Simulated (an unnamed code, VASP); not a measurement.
# ReCl: VASP beside the unnamed code

INCAR

```
PREC = Accurate
ENCUT = 600
EDIFF = 1E-6
ISMEAR = 0
SIGMA = 0.1
LREAL = False
LASPH = True
NELM = 100
ALGO = Normal
ISIF = 3
LWAVE = False
LCHARG = False
GGA = PE
IBRION = 2
NSW = 90
EDIFFG = -0.04
```

KPOINTS

```
Automatic mesh
0
Gamma
  4 4 4
```

Contents of POSCAR:

```
ReCl
1.0
    4.0490516786      0.0000000000      0.0000000000
    0.0000000000      4.0490516786      0.0000000000
    0.0000000000      0.0000000000      5.1163288874
Re Cl
2 2
Direct
    0.0000000000      0.5000000000      0.2351000000
    0.5000000000      0.0000000000      0.7649000000
    0.0000000000      0.0000000000      0.0000000000
    0.5000000000      0.5000000000      0.0000000000
```

Input for the unnamed code:

```yaml
crystal:
  lattice:
    - [4.0490516786, 0.0, 0.0]
    - [0.0, 4.0490516786, 0.0]
    - [0.0, 0.0, 5.1163288874]
  atoms:
    - { symbol: Re, position: [0.0, 0.5, 0.2351] }
    - { symbol: Re, position: [0.5, 0.0, 0.7649] }
    - { symbol: Cl, position: [0.0, 0.0, 0.0] }
    - { symbol: Cl, position: [0.5, 0.5, 0.0] }
basis:
  ecutwfc: 420
kpoints:
  mp_grid: { grid: [4, 4, 4] }
hamiltonian:
  xc: pbe
scf:
  occupations: { method: gaussian, width: 0.1 }
  lower_state_search: "off"
output:
  forces: true
  stress: true
  eigenvalues: true
relax:
  adjacent_minimum: "off"
  f_tol: 0.04
  max_steps: 70
  cell: { stress_tol: 0.4 }
```

Alike in both runs: task relaxation of cell and atoms; functional PBE; k mesh 4 × 4 × 4; occupations gaussian, width 0.1 eV; no spin polarisation.

|  | VASP | unnamed code |
| --- | --- | --- |
| version | VASP 6.6.1 | unnamed code |
| potentials or method | VASP PAW PBE potentials, release 64 (Re, Cl) | scalar-relativistic, plane waves, PAW |
| plane-wave cutoff (eV) | 600 | 420 |
| valence electrons in the cell | 28 | 44 |

|  | VASP | unnamed code | unnamed code less VASP |
| --- | --- | --- | --- |
| gap on the k mesh at the Fermi level, each at its own relaxed structure (eV) | none | none | - |
| relaxed volume (Å³/atom) | 16.07 | 16.06 | -0.013 |
| relaxed length of the cell vector where the two differ most in proportion (Å) | 4.451 | 4.443 | -0.0071 |

A gap of «none» marks a metal or a gap that the smearing closes. VASP's potentials hold 28 valence electrons a cell and the unnamed code's 44, so a difference there can come from the potentials and not from the codes.

The k mesh is coarse, so the values compare programs but aren't converged. Neither program's run includes spin-orbit coupling. Noted on VASP's run: the volume moved by over 15 %.

Time and hardware:

- unnamed code: 24 s of wall time on 1 thread of an Arm Neoverse V1, started by `dft run input.yaml --threads 1 --pin off --max-ram 2560MiB --backend cpu --events-out ev --progress --plain --runs-dir out`.

Each time is that of a single run on a host shared with other jobs, which can slow it. The unnamed code's time covers its whole relaxation, of 9 steps. The unnamed code was a development build. These times show the scale of the cost.
